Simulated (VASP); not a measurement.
Write the native input for VASP 6.6.1 that does the following.

- Task: single point
- Functional: PBEsol
- Dispersion: D4
- Potentials or basis: VASP PAW PBE potentials, release 64 (Fe, O)
- Cutoff: 520 eV
- k mesh: 11 × 11 × 11
- Occupations: fermi-dirac, width 0.05 eV
- Spin: collinear spin, ferromagnetic start
- Starting moments: [3.0, 0.0] μB
- Dipole correction: no
- Further INCAR settings: ALGO = Normal; EDIFF = 1e-06; NBANDS = 18

The structure of FeO lies in POSCAR:

```
FeO
1.0
    0.0000000000      2.1837637790      2.1837637790
    2.1837637790      0.0000000000      2.1837637790
    2.1837637790      2.1837637790      0.0000000000
Fe O
1 1
Direct
    0.0000000000      0.0000000000      0.0000000000
    0.5000000000      0.5000000000      0.5000000000
```

These files were run (other wordings do the same):

INCAR

```
SYSTEM = FeO
PREC = Accurate ; ENCUT = 520
EDIFF = 1E-6 ; ISMEAR = -1
SIGMA = 0.05 ; LREAL = .FALSE.
LASPH = .TRUE. ; NELM = 150
ALGO = Normal ; ISIF = 2
LWAVE = .FALSE. ; LCHARG = .FALSE.
ISPIN = 2 ; MAGMOM = 3 0
LORBIT = 11 ; LMAXMIX = 4
GGA = PS ; IVDW = 13
NBANDS = 18
```

KPOINTS

```
Automatic mesh
0
G
  11 11 11
  0 0 0
```

Potentials or basis: VASP PAW PBE potentials, release 64 (Fe, O).

Launch:

```console
$ cat potpaw_PBE.64/Fe/POTCAR potpaw_PBE.64/O/POTCAR > POTCAR
$ mpirun -np 1 vasp_std > vasp.out
```

Results of the run:

- Pressure: -16.8 GPa
- Band gap on the k mesh: zero (filled and empty bands overlap)
- Net moment: 4.00 μB per cell
- Site moments: Fe +3.62; O +0.29 μB
- Valence electrons inside the program's atomic spheres: Fe 6.68; O 4.95
- Dispersion energy per atom: -0.187 eV

Caveat: the cell stands under tension; the PAW data sets were made with another functional, which shifts forces and pressure a little; a cell with one magnetic atom can't hold antiferromagnetic order, which such compounds often take; semilocal functionals often make such compounds metallic where correlation or magnetic order opens a gap, which also shifts bond lengths.

Run time: 71 s on 1 thread of Intel Xeon 8259CL, on a shared host, peak memory 0.17 GiB.
